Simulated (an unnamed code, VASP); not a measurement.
One calculation of CuSi16, two programs

```
Si Cu
1.0
     0.00000    5.43000    5.43000
     5.43000    0.00000    5.43000
     5.43000    5.43000    0.00000
Si Cu
16 1
Direct
  0.99367 0.99442 0.01826
  0.12483 0.12558 0.12911
  0.00313 0.00387 0.50207
  0.11801 0.11878 0.64522
  0.01253 0.49874 0.99077
  0.12482 0.62126 0.12912
  0.00311 0.49174 0.50207
  0.14562 0.61895 0.61726
  0.49799 0.01330 0.99074
  0.62050 0.12558 0.12911
  0.49097 0.00387 0.50207
  0.61820 0.14641 0.61722
  0.49799 0.49874 0.99077
  0.63847 0.63923 0.08386
  0.51343 0.51423 0.45893
  0.61820 0.61895 0.61726
  0.78492 0.78570 0.64447
```

Alike in both runs: functional PBE; k mesh 2 × 2 × 2; occupations fermi-dirac, width 0.05 eV; collinear spin.

The unnamed code relaxed the structure, and its values are those at the end. VASP's run is a single point on that final structure, the one shown.

|  | VASP | unnamed code |
| --- | --- | --- |
| version | VASP 6.6.1 | unnamed code |
| potentials or method | VASP PAW PBE potentials, release 64 (Si, Cu) | scalar-relativistic, plane waves, PAW |
| plane-wave cutoff (eV) | 520 | 420 |
| valence electrons in the cell | 75 | 83 |

|  | VASP | unnamed code | unnamed code less VASP |
| --- | --- | --- | --- |
| rms of the force components (eV/Å) | 0.006 | 0.002 | -0.0036 |
| net moment per atom (μB) | 0.00 | 0.00 | 0.000 |

The functional is the same, so the differences come from potentials, cutoffs and numerics. VASP's potentials hold 75 valence electrons a cell and the unnamed code's 83, so a difference there can come from the potentials and not from the codes. The unnamed code's warnings: seeded moment not kept.

The k mesh is coarse, so the values compare programs but aren't converged.

Cost of the runs:

|  | unnamed code | VASP |
| --- | --- | --- |
| wall time | 60 s | not given |
| run on | 2 threads | 1 core |
| processor | Arm Neoverse V2 | virtual AMD Turin |
| launch command | `dft run input.yaml --threads 2 --pin off --max-ram 5120MiB --backend cpu --events-out ev --progress --plain --runs-dir out` | `mpirun -np 1 vasp_std > vasp.out` |

Each run was timed once on a shared host, so it is rough. The unnamed code's time covers its whole relaxation, of 7 steps. The unnamed code was a development build. These times show the scale of the cost.
